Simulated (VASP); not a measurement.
The system is Cd2Se3.

```
Cd Se
1.0
     6.02523    0.00000    0.00000
    -3.01261    5.21800    0.00000
     0.00000    0.00000    5.06229
Cd Se
2 3
Cartesian
  0.0000 3.4787 2.5311
  3.0126 1.7393 2.5311
  0.0000 0.0000 0.0000
  0.0000 3.4787 0.0000
  3.0126 1.7393 0.0000
```

The cell was generated, and may not be a known phase.

```yaml
Program: VASP 6.6.1
Task: relaxation of cell and atoms
Functional: PBE
Potentials_or_basis: VASP PAW PBE potentials, release 64 (Cd, Se)
Cutoff: 500 eV
k_mesh: 3 × 3 × 3
Occupations: gaussian, width 0.2 eV
Spin: no spin polarisation
```

At the start: pressure -1.3 GPa; volume 31.83 Å³/atom.

Q: How do energy, volume and symmetry change on relaxing?

A: Over 6 steps the energy falls by 87.6 meV/atom and the volume is 27.41 Å³/atom (-13.9 %); space group P6/mmm (No. 191, to 0.1 Å) before and after.

The path:
```tsv
step	energy change (eV)	largest force (eV/Å)	pressure (GPa)	volume (Å³)
1	0.0000	0.0000	-1.27	159.16
2	-0.2733	0.0000	-2.25	153.18
3	-0.3455	0.0000	-2.52	149.15
4	-0.3528	0.0000	-2.49	148.02
5	-0.4317	0.0000	0.74	134.33
6	-0.4382	0.0000	-0.06	137.05
```

Final structure:
```
Cd Se
1.0
     5.47905    0.00000    0.00000
    -2.73952    4.74499    0.00000
     0.00000    0.00000    5.27142
Cd Se
2 3
Direct
  0.33333 0.66667 0.50000
  0.66667 0.33333 0.50000
  0.00000 0.00000 0.00000
  0.33333 0.66667 0.00000
  0.66667 0.33333 0.00000
```

Caveat: the k points lie up to 0.44 Å⁻¹ apart in the final cell, too coarse for converged energies and pressures of a metal.

The PBE cell relaxation behind this (5 atoms in its input) took 3 min on one MPI rank of Intel Xeon 8481C. Command: `mpirun -np 1 vasp_std > vasp.out`. The host was shared with other jobs, which can slow a run.
